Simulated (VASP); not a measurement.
# Li2B3 in VASP: a series of runs, part 2 of 3

VASP 6.6.1.

### 3 Single point, PBE

This run uses another cell than the first one, of 9.05 Å³/atom.

File INCAR:

```
SYSTEM = Li2B3
PREC = Accurate ; ENCUT = 750
EDIFF = 1E-6 ; ISMEAR = 0
SIGMA = 0.2 ; LREAL = .False.
LASPH = .True. ; NELM = 120
ALGO = Normal ; ISIF = 2
LWAVE = .False. ; LCHARG = .False.
GGA = PE ; NBANDS = 16
GGA_COMPAT = .False.
```

File KPOINTS:

```
Automatic mesh
0
Gamma
  5 5 4
  0 0 0
```

File POSCAR:

```
Li2B3
1.0
    3.5827286292      0.0000000000      0.0000000000
   -1.7913643146      3.1027340078      0.0000000000
    0.0000000000      0.0000000000      4.0716743679
Li B
2 3
Direct
    0.3333333333      0.6666666667      0.0000000000
    0.6666666667      0.3333333333      0.0000000000
    0.5000000000      0.0000000000      0.5000000000
    0.0000000000      0.5000000000      0.5000000000
    0.5000000000      0.5000000000      0.5000000000
```

Potentials or basis: VASP PAW PBE potentials, release 64 (Li_sv, B).

Launch:

```sh
cat potpaw_PBE.64/Li_sv/POTCAR potpaw_PBE.64/B/POTCAR > POTCAR
mpirun -np 1 vasp_std > vasp.out
```

OUTCAR:

```text
SYSTEM = Li2B3
   PREC = Accurate
   ENCUT = 750
   EDIFF = 1E-6
   ISMEAR = 0
   LREAL = .False.
   LASPH = .True.
   NELM = 120
   ISIF = 2
   GGA = PE

 ion  position               nearest neighbor table
   1  0.333  0.667  0.000-   2 2.07   2 2.07   2 2.07   4 2.28   4 2.28   3 2.28   3 2.28   5 2.28
                             5 2.28
   2  0.667  0.333  0.000-   1 2.07   1 2.07   1 2.07   4 2.28   4 2.28   3 2.28   3 2.28   5 2.28
                             5 2.28
   3  0.500  0.000  0.500-   4 1.79   5 1.79   5 1.79   4 1.79   1 2.28   2 2.28   1 2.28   2 2.28

   4  0.000  0.500  0.500-   5 1.79   5 1.79   3 1.79   3 1.79   1 2.28   2 2.28   1 2.28   2 2.28

   5  0.500  0.500  0.500-   4 1.79   4 1.79   3 1.79   3 1.79   1 2.28   2 2.28   1 2.28   2 2.28

  LATTYP: Found a hexagonal cell.
 ALAT       =     3.5827286292
 C/A-ratio  =     1.1364730040

  Lattice vectors:

 A1 = (   3.5827286292,   0.0000000000,   0.0000000000)
 A2 = (  -1.7913643146,   3.1027340078,   0.0000000000)
 A3 = (   0.0000000000,   0.0000000000,   4.0716743679)

Analysis of symmetry for initial positions (statically):
=====================================================================
 Subroutine PRICEL returns:
 Original cell was already a primitive cell.

 Routine SETGRP: Setting up the symmetry group for a
 hexagonal supercell.

 Subroutine GETGRP returns: Found 24 space group operations
 (whereof 24 operations were pure point group operations)
 out of a pool of 24 trial point group operations.

The static configuration has the point symmetry D_6h.

Analysis of symmetry for dynamics (positions and initial velocities):
=====================================================================
 Subroutine PRICEL returns:
 Original cell was already a primitive cell.

 Routine SETGRP: Setting up the symmetry group for a
 hexagonal supercell.

 Subroutine GETGRP returns: Found 24 space group operations
 (whereof 24 operations were pure point group operations)
[... 121 lines left out ...]
  Thomas-Fermi vector in A             =   2.269610
   LORBIT       =      0    0 simple, 1 ext, 2 COOP (PROOUT), +10 PAW based schemes
   GGA     = PE    functional components
   LHFCALC =     F    Hartree Fock is set to
   AEXX    =    0.0000 exact exchange contribution
   IVDW    =     0    specifies the selected vdW correction
   LEPSILON=     F    determine dielectric tensor
   LRPA    =     F    only Hartree local field effects (RPA)
 non-spin polarized calculation
 Gauss-broadening in eV      SIGMA  =   0.20
  energy-cutoff  :      750.00
  volume of cell :       45.26
 maximum number of plane-waves:      2122
   NGX = 17   NGY = 17   NGZ = 19

 number of electron      15.0000001 magnetization

 Free energy of the ion-electron system (eV)
  ---------------------------------------------------
  ext. energy  EPLUGINS =         0.00000000
  ---------------------------------------------------
  free energy    TOTEN  =       -21.48704352 eV

  energy without entropy =      -21.46622905  energy(sigma->0) =      -21.47663629

 E-fermi :   4.3775     XC(G=0): -10.0478

 val. band max:        4.3701178140   @ k =   0.4000   0.0000   0.0000
 cond. band min:       4.5258334057   @ k =   0.4000   0.2000   0.5000
 fundamental gap:      0.1557155917
 Fermi energy:         4.3775393164

 k-point     1 :       0.0000    0.0000    0.0000
  band No.  band energies     occupation
      1     -42.5774      2.00000
      2     -42.1954      2.00000
      3      -8.1737      2.00000
      4      -1.9180      2.00000
      5      -1.0386      2.00000
      6       3.0301      2.00000
[... 262 lines left out ...]
      3      -5.8485      2.00000
      4      -4.9656      2.00000
      5      -1.0927      2.00000
      6       1.3851      2.00000
[... 8 lines left out ...]
     15      14.7044      0.00000
     16      15.1944      0.00000

------------------------ aborting loop because EDIFF is reached ----------------------------------------

  FORCE on cell =-STRESS in cart. coord.  units (eV):
  Direction    XX          YY          ZZ          XY          YZ          ZX
  --------------------------------------------------------------------------------------
  -------------------------------------------------------------------------------------
  Total       -0.0795411     -0.0795411      0.1223432     -0.0000000     -0.0000000      0.0000000
  in kB       -2.8155993     -2.8155993      4.3307096     -0.0000000     -0.0000000      0.0000000
  external PRESSURE =      -0.4334964 kB  Pullay stress =       0.0000000 kB

 VOLUME and BASIS-vectors are now :
 -----------------------------------------------------------------------------
  energy-cutoff  :      750.00
  volume of cell :       45.26
      direct lattice vectors                 reciprocal lattice vectors
     3.582728629  0.000000000  0.000000000     0.279116870  0.161148200  0.000000000
    -1.791364315  3.102734008  0.000000000     0.000000000  0.322296400  0.000000000
     0.000000000  0.000000000  4.071674368     0.000000000  0.000000000  0.245599208

 POSITION                                       TOTAL-FORCE (eV/Angst)
 -----------------------------------------------------------------------------------
     -0.00000      2.06849      0.00000         0.000000     -0.000000      0.000000
      1.79136      1.03424      0.00000        -0.000000      0.000000     -0.000000
      1.79136      0.00000      2.03584         0.000000      0.000000     -0.000000
     -0.89568      1.55137      2.03584         0.000000      0.000000     -0.000000
      0.89568      1.55137      2.03584         0.000000      0.000000     -0.000000
 -----------------------------------------------------------------------------------
    total drift:                               -0.000000      0.000000     -0.000000

  FREE ENERGIE OF THE ION-ELECTRON SYSTEM (eV)
  ---------------------------------------------------
  free  energy   TOTEN  =       -21.4870435246 eV

  energy  without entropy=      -21.4662290476  energy(sigma->0) =      -21.47663629
```

OSZICAR:

```text
N       E                     dE             d eps       ncg     rms          rms(c)
DAV:   1     0.613512496347E+02    0.61351E+02   -0.77212E+03   480   0.117E+03
DAV:   2    -0.147932181682E+02   -0.76144E+02   -0.70607E+02   600   0.246E+02
DAV:   3    -0.226287647815E+02   -0.78355E+01   -0.77494E+01   944   0.487E+01
DAV:   4    -0.227292637860E+02   -0.10050E+00   -0.10049E+00   552   0.754E+00
DAV:   5    -0.227308192384E+02   -0.15555E-02   -0.15554E-02   784   0.733E-01    0.457E+00
DAV:   6    -0.215993835706E+02    0.11314E+01   -0.88805E-01   560   0.470E+00    0.225E+00
DAV:   7    -0.214822298429E+02    0.11715E+00   -0.42715E-01   688   0.309E+00    0.924E-01
DAV:   8    -0.214996256779E+02   -0.17396E-01   -0.10128E-01   560   0.182E+00    0.406E-01
DAV:   9    -0.214868770965E+02    0.12749E-01   -0.20144E-02   552   0.758E-01    0.856E-02
DAV:  10    -0.214872471838E+02   -0.37009E-03   -0.24544E-03   688   0.260E-01    0.636E-02
DAV:  11    -0.214870515837E+02    0.19560E-03   -0.42661E-04   584   0.119E-01    0.136E-02
DAV:  12    -0.214870452047E+02    0.63790E-05   -0.21222E-05   696   0.289E-02    0.569E-03
DAV:  13    -0.214870433414E+02    0.18633E-05   -0.48054E-06   632   0.112E-02    0.103E-03
DAV:  14    -0.214870435246E+02   -0.18312E-06   -0.61836E-07   392   0.519E-03
   1 F= -.21487044E+02 E0= -.21476636E+02  d E =-.208145E-01
```

It took 18 s on 1 thread of AMD EPYC 7R13, shared host; peak memory 0.18 GiB.

Results:

| Quantity | Value |
| --- | --- |
| Free energy | -21.4870 eV |
| Pressure | 0.0 GPa |
| Band gap on the k mesh | zero (an odd number of electrons rules out a gap without spin polarisation) |

Caveat: the k points lie up to 0.41 Å⁻¹ apart, too coarse for converged energies and pressures of a metal; an odd number of electrons without spin polarisation forces a metal; a magnetic or distorted state may lie lower.

### 4 Single point, PBE

This run uses another cell than the first one, of 10.50 Å³/atom.

INCAR is that of step 3.

File KPOINTS:

```
regular mesh
0
Gamma
  5 5 4
  0 0 0
```

File POSCAR:

```
Li2B3
1.0
    3.6817782442      0.0000000000      0.0000000000
   -1.8408891221      3.1885134906      0.0000000000
    0.0000000000      0.0000000000      4.4710329760
Li B
2 3
Direct
    0.0000000000      0.0000000000      0.5000000000
    0.0000000000      0.0000000000      0.0000000000
    0.5000000000      0.0000000000      0.0000000000
    0.0000000000      0.5000000000      0.0000000000
    0.5000000000      0.5000000000      0.0000000000
```

Launch:

```sh
cat potpaw_PBE.64/Li_sv/POTCAR potpaw_PBE.64/B/POTCAR > POTCAR
mpirun -np 1 vasp_std > vasp.out
```

Run time: 23 s. Hardware: 1 thread of AMD EPYC 7R13, shared host; peak memory 0.21 GiB.

Results (log left out):

- Free energy: -21.2605 eV
- Pressure: 0.4 GPa
- Band gap on the k mesh: zero (an odd number of electrons rules out a gap without spin polarisation)

Stress tensor (GPa, compression positive):
```
 0.56  0.00  0.00
 0.00  0.56  0.00
 0.00  0.00 -0.01
```

Levels at points of the mesh, in eV from the Fermi level:
```tsv
k point	band 3	band 4	band 5	band 6	band 7	band 8	band 9	band 10	band 11	band 12
(0.00, 0.00, 0.00)	-12.52	-6.57	-5.31	-4.06	-4.06	0.49	0.99	0.99	5.32	5.32
(0.00, 0.00, 0.50)	-12.39	-6.55	-6.29	-3.99	-3.99	1.17	1.17	4.74	4.74	4.76
```

Caveat: the k points lie up to 0.39 Å⁻¹ apart, too coarse for converged energies and pressures of a metal; an odd number of electrons without spin polarisation forces a metal; a magnetic or distorted state may lie lower.

[end of part 2 of 3]

The gap in the log of VASP goes by the Fermi energy; the results here count the filled bands.